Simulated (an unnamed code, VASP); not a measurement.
## One calculation of Ru, two programs

File POSCAR:

```
Ru
1.0
    0.0000000000      1.9150000000      1.9150000000
    1.9150000000      0.0000000000      1.9150000000
    1.9150000000      1.9150000000      0.0000000000
Ru
1
Direct
    0.0000000000      0.0000000000      0.0000000000
```

The input INCAR.step1:

```
PREC = Accurate ; ENCUT = 620
ISMEAR = 0 ; SIGMA = 0.15
LREAL = F ; LASPH = T
NELM = 120 ; NBANDS = 14
GGA = PE ; ALGO = Normal
EDIFF = 1E-5 ; LWAVE = T
LCHARG = F ; GGA_COMPAT = F
```

Contents of INCAR.step2:

```
PREC = Accurate ; ENCUT = 620
EDIFF = 1E-6 ; ISMEAR = 0
SIGMA = 0.15 ; LREAL = F
LASPH = T ; NELM = 120
ALGO = Normal ; ISIF = 2
LWAVE = F ; LCHARG = F
METAGGA = R2SCAN ; LMIXTAU = T
NBANDS = 14 ; ISTART = 1
GGA_COMPAT = F
```

Contents of KPOINTS:

```
Automatic mesh
0
Gamma
  22 22 22
```

Input for the unnamed code:

```yaml
crystal:
  lattice:
    - [0.0, 1.915, 1.915]
    - [1.915, 0.0, 1.915]
    - [1.915, 1.915, 0.0]
  atoms:
    - { symbol: Ru, position: [0.0, 0.0, 0.0] }
basis:
  ecutwfc: 500
kpoints:
  mp_grid: { grid: [22, 22, 22] }
hamiltonian:
  xc: r2scan
scf:
  occupations: { method: gaussian, width: 0.15 }
output:
  forces: true
  stress: true
  eigenvalues: true
```

Alike in both runs: task single point; functional r2SCAN; k mesh 22 × 22 × 22; occupations gaussian, width 0.15 eV; no spin polarisation.

|  | VASP | unnamed code |
| --- | --- | --- |
| version | VASP 6.6.1 | unnamed code |
| potentials or method | VASP PAW PBE potentials, release 64 (Ru_sv) | scalar-relativistic, plane waves, PAW |
| plane-wave cutoff (eV) | 620 | 500 |
| valence electrons in the cell | 16 | 16 |

The unnamed code gave:

| Item | Value |
| --- | --- |
| gap on the k mesh at the Fermi level (eV) | none |
| pressure (GPa) | -10.8 |

Q: Estimate VASP's values.

A: gap on the k mesh at the Fermi level (eV): none; pressure (GPa): -10.7.

VASP's potentials were made for PBE, not for r2SCAN. A gap of «none» marks a metal or a gap that the smearing closes. The functional is the same, so the differences come from potentials, cutoffs and numerics.

Time and hardware:

|  | unnamed code | VASP |
| --- | --- | --- |
| wall time | 6.6 s | not given |
| run on | 1 thread | 1 core |
| processor | not recorded | Intel Xeon Platinum 8259CL (Skylake/Cascade Lake) |
| launch command | `dft run input.yaml --threads 1 --pin off --max-ram 1228MiB --backend cpu --events-out ev --progress --plain --runs-dir out` | `mpirun -np 1 vasp_std > vasp.out` |

Each time is that of a single run on a host shared with other jobs, which can slow it. A run may also have computed things that aren't shown. The unnamed code was a development build. These times show the scale of the cost.
